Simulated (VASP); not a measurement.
# Al (P1) in VASP: single point with PBE

Aim: the single point of Al with PBE.

Everything below comes from runs of VASP 6.6.1. Logs are shortened: lines on timing, memory, paths and dates and some standing lists are left out, and cuts for length are marked.

### Step 1. The cell of the first run

The typed cell holds 7 atoms: a = 5.713 Å, b = 5.713 Å, c = 5.713 Å, α = 60.00°, β = 60.00°, γ = 60.00°.

### Step 2. Single point, PBE

File INCAR:

```
PREC = Accurate
ENCUT = 500
EDIFF = 1E-6
ISMEAR = -1
SIGMA = 0.1
LREAL = F
LASPH = T
NELM = 120
ALGO = Normal
ISIF = 2
LWAVE = F
LCHARG = F
GGA = PE
NBANDS = 20
GGA_COMPAT = F
```

File KPOINTS:

```
Automatic mesh
0
Gamma
  3 3 3
  0.5 0.5 0.5
```

File POSCAR:

```
Al
1.0
    0.0000000000      4.0400000000      4.0400000000
    4.0400000000      0.0000000000      4.0400000000
    4.0400000000      4.0400000000      0.0000000000
Al
7
Direct
    0.9990374700      0.9869584761      0.4994608559
    0.0158570005      0.4826432706      0.0275793293
    0.0243611982      0.4953975638      0.4977846021
    0.4926605174      0.0174306066      0.9939254204
    0.4747342555      0.0246320536      0.5014928396
    0.4905960430      0.4741165018      0.9869999783
    0.4964666340      0.5211484203      0.4816824793
```

Potentials or basis: VASP PAW PBE potentials, release 64 (Al).

On the command line:

```sh
$ cat potpaw_PBE.64/Al/POTCAR > POTCAR
$ mpirun -np 1 vasp_std > vasp.out
```

OUTCAR:

```text
PREC = Accurate
   ENCUT = 500
   EDIFF = 1E-6
   ISMEAR = -1
   LREAL = F
   LASPH = T
   NELM = 120
   ISIF = 2
   GGA = PE

 ion  position               nearest neighbor table
   1  0.999  0.987  0.499-   3 2.74   7 2.75   2 2.77   5 2.84   4 2.86   4 2.86   5 2.89   2 2.96
                             7 2.96   3 2.98
   2  0.016  0.483  0.028-   6 2.58   4 2.70   3 2.75   1 2.77   7 2.79   7 2.94   1 2.96   3 2.97
                             4 3.03   6 3.15
   3  0.024  0.495  0.498-   5 2.63   7 2.73   1 2.74   2 2.75   6 2.81   6 2.94   2 2.97   1 2.98
                             7 2.99   5 3.08
   4  0.493  0.017  0.994-   6 2.58   2 2.70   7 2.81   5 2.85   1 2.86   1 2.86   5 2.87   7 2.90
                             2 3.03   6 3.13
   5  0.475  0.025  0.501-   3 2.63   6 2.77   1 2.84   7 2.84   4 2.85   4 2.87   7 2.87   1 2.89
                             6 2.97   3 3.08
   6  0.491  0.474  0.987-   2 2.58   4 2.58   7 2.75   5 2.77   3 2.81   3 2.94   5 2.97   7 2.99
                             4 3.13   2 3.15
   7  0.496  0.521  0.482-   3 2.73   6 2.75   1 2.75   2 2.79   4 2.81   5 2.84   5 2.87   4 2.90
                             2 2.94   1 2.96   6 2.99   3 2.99

  LATTYP: Found a face centered cubic cell.
 ALAT       =     8.0800000000

  Lattice vectors:

 A1 = (   0.0000000000,   4.0400000000,   4.0400000000)
 A2 = (   4.0400000000,   0.0000000000,   4.0400000000)
 A3 = (   4.0400000000,   4.0400000000,   0.0000000000)

Analysis of symmetry for initial positions (statically):
=====================================================================
 Subroutine PRICEL returns:
 Original cell was already a primitive cell.

 Routine SETGRP: Setting up the symmetry group for a
 face centered cubic supercell.

 Subroutine GETGRP returns: Found  1 space group operations
 (whereof  1 operations were pure point group operations)
 out of a pool of 48 trial point group operations.

The static configuration has the point symmetry C_1 .

Analysis of symmetry for dynamics (positions and initial velocities):
=====================================================================
 Subroutine PRICEL returns:
 Original cell was already a primitive cell.

 Routine SETGRP: Setting up the symmetry group for a
 face centered cubic supercell.

 Subroutine GETGRP returns: Found  1 space group operations
 (whereof  1 operations were pure point group operations)
 out of a pool of 48 trial point group operations.

The dynamic configuration has the point symmetry C_1 .

 Subroutine INISYM returns: Found  1 space group operations
 (whereof  1 operations are pure point group operations),
 and found     1 'primitive' translations

----------------------------------------------------------------------------------------

                                     Primitive cell

  volume of cell :     131.8785

  direct lattice vectors                    reciprocal lattice vectors
     0.000000000  4.040000000  4.040000000    -0.123762376  0.123762376  0.123762376
     4.040000000  0.000000000  4.040000000     0.123762376 -0.123762376  0.123762376
     4.040000000  4.040000000  0.000000000     0.123762376  0.123762376 -0.123762376

  length of vectors
     5.713422792  5.713422792  5.713422792     0.214362724  0.214362724  0.214362724

  position of ions in fractional coordinates (direct lattice)
     0.999037470  0.986958476  0.499460856
     0.015857000  0.482643271  0.027579329
     0.024361198  0.495397564  0.497784602
     0.492660517  0.017430607  0.993925420
     0.474734256  0.024632054  0.501492840
     0.490596043  0.474116502  0.986999978
     0.496466634  0.521148420  0.481682479

  ion indices of the primitive-cell ions
   primitive index   ion index
                 1           1
                 2           2
                 3           3
                 4           4
                 5           5
                 6           6
                 7           7

----------------------------------------------------------------------------------------

 KPOINTS: Automatic mesh

Automatic generation of k-mesh.
 Grid dimensions read from file:
 generate k-points for:    3    3    3

 Generating k-lattice:

  Cartesian coordinates                     Fractional coordinates (reciprocal lattice)
    -0.041254125  0.041254125  0.041254125     0.333333333  0.000000000  0.000000000
     0.041254125 -0.041254125  0.041254125     0.000000000  0.333333333  0.000000000
     0.041254125  0.041254125 -0.041254125     0.000000000  0.000000000  0.333333333

  Length of vectors
     0.071454241  0.071454241  0.071454241

  Shift w.r.t. Gamma in fractional coordinates (k-lattice)
     0.500000000  0.500000000  0.500000000

 Subroutine IBZKPT returns following result:
 ===========================================

 Found     56 irreducible k-points:

 Following reciprocal coordinates:
            Coordinates               Weight
  0.166667  0.166667  0.166667      2.000000
  0.166667  0.000000  0.000000      2.000000
  0.000000  0.000000 -0.166667      2.000000
  0.000000  0.166667  0.000000      2.000000
  0.500000  0.166667  0.166667      2.000000
  0.166667  0.500000  0.166667      2.000000
[... 16 lines left out ...]
  0.000000 -0.333333 -0.166667      2.000000
 -0.333333  0.000000 -0.166667      2.000000
 [... further k-points ...]
   k-points           NKPTS =     56   k-points in BZ     NKDIM =     56   number of bands    NBANDS=     20
   number of dos      NEDOS =    301   number of ions     NIONS =      7
   total plane-waves  NPLWV =  74088
   dimension x,y,z NGX =    42 NGY =   42 NGZ =   42
   dimension x,y,z NGXF=    84 NGYF=   84 NGZF=   84
   ions per type =               7
   NGX,Y,Z   is equivalent  to a cutoff of  12.22, 12.22, 12.22 a.u.
   NGXF,Y,Z  is equivalent  to a cutoff of  24.44, 24.44, 24.44 a.u.
 SYSTEM =  unknown system
   PREC   = accura    normal or accurate (medium, high low for compatibility)
   ISTART =      0    job   : 0-new  1-cont  2-samecut
   ICHARG =      2    charge: 1-file 2-atom 10-const
   ISPIN  =      1    spin polarized calculation?
   LNONCOLLINEAR =      F non collinear calculations
   LSORBIT =      F    spin-orbit coupling
   LASPH  =      T    aspherical Exc in radial PAW
   ENCUT  =  500.0 eV  36.75 Ry    6.06 a.u.  10.42 10.42 10.42*2*pi/ulx,y,z
   NELM   =    120;   NELMIN=  2; NELMDL= -5     # of ELM steps
   EDIFF  = 0.1E-05   stopping-criterion for ELM
   LREAL  =      F    real-space projection
   EDIFFG = 0.1E-04   stopping-criterion for IOM
   NSW    =      0    number of steps for IOM
   IBRION =     -1    ionic relax: 0-MD 1-quasi-New 2-CG
   NFREE  =      0    steps in history (QN), initial steepest desc. (CG)
   ISIF   =      2    stress and relaxation
   ISYM   =      2    0-nonsym 1-usesym 2-fastsym
   POTIM  = 0.5000    time-step for ionic-motion
   TEBEG  =    0.0;   TEEND  =   0.0 temperature during run
   PSTRESS=    0.0 pullay stress
   NELECT =      21.0000    total number of electrons
   NUPDOWN=      -1.0000    fix difference up-down
   EMIN   =  10.00;   EMAX   =-10.00  energy-range for DOS
   EFERMI =   0.00;   METHOD = LEGACY
   ISMEAR =    -1;   SIGMA  =   0.10  broadening in eV -4-tet -1-fermi 0-gaus
   EFERMI_NEDOS =   21; number of points for ismear=-14 and -15
   IALGO  =     38    algorithm
   IMIX   =      4    mixing-type and parameters
     AMIX     =   0.40;   BMIX     =  1.00
     AMIX_MAG =   1.60;   BMIX_MAG =  1.00
  volume/ion in A,a.u.               =      18.84       127.14
  Fermi-wavevector in a.u.,A,eV,Ry     =   0.887340  1.676829 10.712842  0.787372
  Thomas-Fermi vector in A             =   2.008625
   LORBIT       =      0    0 simple, 1 ext, 2 COOP (PROOUT), +10 PAW based schemes
   GGA     = PE    functional components
   LHFCALC =     F    Hartree Fock is set to
   AEXX    =    0.0000 exact exchange contribution
   IVDW    =     0    specifies the selected vdW correction
   LEPSILON=     F    determine dielectric tensor
   LRPA    =     F    only Hartree local field effects (RPA)
 non-spin polarized calculation
  energy-cutoff  :      500.00
  volume of cell :      131.88
 maximum number of plane-waves:      3366
 NGX is ok and might be reduce to    42

 number of electron      21.0000000 magnetization

 Free energy of the ion-electron system (eV)
  ---------------------------------------------------
  ext. energy  EPLUGINS =         0.00000000
  ---------------------------------------------------
  free energy    TOTEN  =       -25.06886518 eV

  energy without entropy =      -24.94875001  energy(sigma->0) =      -25.00880759

 E-fermi :   6.5191     XC(G=0):  -9.6044

 val. band max:        6.5056713014   @ k =   0.3333   0.5000   0.0000
 cond. band min:       6.5237441399   @ k =  -0.3333   0.0000   0.5000
 fundamental gap:      0.0180728385
 Fermi energy:         6.5191087709

 k-point     1 :       0.1667    0.1667    0.1667
  band No.  band energies     occupation
      1      -3.7796      2.00000
      2       0.5242      2.00000
      3       1.8998      2.00000
      4       1.9932      2.00000
      5       2.1245      2.00000
      6       3.0752      2.00000
[... 12 lines left out ...]
     19      12.7287      0.00000
     20      13.3261      0.00000

 k-point     2 :       0.1667    0.0000    0.0000
  band No.  band energies     occupation
      1      -3.7817      2.00000
      2       0.6057      2.00000
      3       1.7620      2.00000
      4       1.9774      2.00000
      5       2.1086      2.00000
      6       3.0585      2.00000
[... 12 lines left out ...]
     19      12.7402      0.00000
     20      13.2238      0.00000
[... 465 lines left out ...]
      3       0.6252      2.00000
      4       1.1351      2.00000
      5       1.8837      2.00000
      6       3.2346      2.00000
[... 12 lines left out ...]
     19      11.4589      0.00000
     20      11.8518      0.00000

 k-point    24 :      -0.3333    0.0000   -0.1667
  band No.  band energies     occupation
      1      -3.3189      2.00000
      2      -0.3154      2.00000
      3       0.5879      2.00000
      4       1.1356      2.00000
      5       1.8629      2.00000
      6       3.2447      2.00000
[... 12 lines left out ...]
     19      11.2974      0.00000
     20      11.8683      0.00000

 [... further k-points ...]

------------------------ aborting loop because EDIFF is reached ----------------------------------------

  FORCE on cell =-STRESS in cart. coord.  units (eV):
  Direction    XX          YY          ZZ          XY          YZ          ZX
  --------------------------------------------------------------------------------------
  -------------------------------------------------------------------------------------
  Total       -0.4043539     -0.4909057     -0.4709642     -0.7399561      0.5638699      0.7243238
  in kB       -4.9124502     -5.9639584     -5.7216907     -8.9896426      6.8503912      8.7997278
  external PRESSURE =      -5.5326998 kB  Pullay stress =       0.0000000 kB

 VOLUME and BASIS-vectors are now :
 -----------------------------------------------------------------------------
  energy-cutoff  :      500.00
  volume of cell :      131.88
      direct lattice vectors                 reciprocal lattice vectors
     0.000000000  4.040000000  4.040000000    -0.123762376  0.123762376  0.123762376
     4.040000000  0.000000000  4.040000000     0.123762376 -0.123762376  0.123762376
     4.040000000  4.040000000  0.000000000     0.123762376  0.123762376 -0.123762376

 POSITION                                       TOTAL-FORCE (eV/Angst)
 -----------------------------------------------------------------------------------
      6.00513      6.05393      8.02342         0.329390     -0.100433     -0.070734
      2.06130      0.17548      2.01394         0.146098     -1.116715     -0.364564
      4.01246      2.10947      2.09983         0.519344     -0.489613     -0.473126
      4.08588      6.00581      2.06077        -0.854321      0.293440     -0.472949
      2.12554      3.94396      2.01744        -0.471337      0.636478     -0.156051
      5.90291      5.96949      3.89744         0.567568      0.569314      1.352368
      4.05144      3.95172      4.11116        -0.236742      0.207529      0.185058
 -----------------------------------------------------------------------------------
    total drift:                                0.000009     -0.000009     -0.000007

  FREE ENERGIE OF THE ION-ELECTRON SYSTEM (eV)
  ---------------------------------------------------
  free  energy   TOTEN  =       -25.0688651764 eV

  energy  without entropy=      -24.9487500056  energy(sigma->0) =      -25.00880759
```

Run time: 2.3 min. Hardware: 1 thread of Intel Xeon (Emerald Rapids), shared host; peak memory 0.3 GiB.

What came out:

```yaml
Free_energy: -25.0689 eV
Pressure: -0.6 GPa
Largest_force: 1.573 eV/Å
Band_gap_on_the_k_mesh: zero (an odd number of electrons rules out a gap without spin polarisation)
```

Forces on the atoms (eV/Å):
```
Al   0.329 -0.100 -0.071
Al   0.146 -1.117 -0.365
Al   0.519 -0.490 -0.473
Al  -0.854  0.293 -0.473
Al  -0.471  0.636 -0.156
Al   0.568  0.569  1.352
Al  -0.237  0.208  0.185
```

Caveat: the k points lie up to 0.45 Å⁻¹ apart, too coarse for converged energies and pressures of a metal; forces of over 1 eV/Å act on the atoms, so gaps and moduli don't describe the material at rest.
